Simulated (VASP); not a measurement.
The system is BaSrI4.

```xyz
6
Lattice="5.8071 0.0000 0.0000 0.0000 5.8071 0.0000 0.0000 0.0000 8.2510" Properties=species:S:1:pos:R:3 pbc="T T T"
Ba    2.9035    2.9035    0.0000
Sr    0.0000    0.0000    4.1255
I     0.0000    2.9035    2.1283
I     2.9035    0.0000    2.1283
I     0.0000    2.9035    6.1228
I     2.9035    0.0000    6.1228
```

| Quantity | Value |
| --- | --- |
| Program | VASP 6.6.1 |
| Task | relaxation of cell and atoms |
| Functional | LDA |
| Potentials or basis | VASP PAW LDA potentials, release 64 (Ba_sv, Sr_sv, I) |
| Cutoff | 600 eV |
| k mesh | 4 × 4 × 4 |
| Occupations | gaussian, width 0.01 eV |
| Spin | no spin polarisation |

At the start: pressure -2.2 GPa; volume 46.37 Å³/atom.

**Question.** Where does the relaxation end?

**Answer.** Over 8 steps the energy falls by 35.8 meV/atom and the volume is 41.75 Å³/atom (-10.0 %); space group P4/mmm (No. 123, to 0.1 Å) before and after.

The path:
```
step  energy change (eV)  largest force (eV/Å)  pressure (GPa)  volume (Å³)
   1              0.0000                0.0104           -2.23       278.24
   2             -0.2121                0.0208           -0.29       253.06
   3             -0.2146                0.0222           -0.01       250.37
   4             -0.2145                0.0224            0.05       249.83
   5             -0.2147                0.0174            0.00       250.29
   6             -0.2147                0.0148           -0.02       250.54
   7             -0.2147                0.0140           -0.03       250.61
   8             -0.2148                0.0085           -0.03       250.53
```

Final structure:
```
Ba Sr I
1.0
     5.60744    0.00000    0.00000
     0.00000    5.60744    0.00000
     0.00000    0.00000    7.96753
Ba Sr I
1 1 4
Direct
  0.50000 0.50000 0.00000
  0.00000 0.00000 0.50000
  0.00000 0.50000 0.25841
  0.50000 0.00000 0.25841
  0.00000 0.50000 0.74159
  0.50000 0.00000 0.74159
```

The LDA cell relaxation behind this (6 atoms in its input) took 26 min of wall time on one MPI rank of virtual AMD Turin. The command was `mpirun -np 1 vasp_std > vasp.out`. The host was shared with other jobs, which can slow a run.
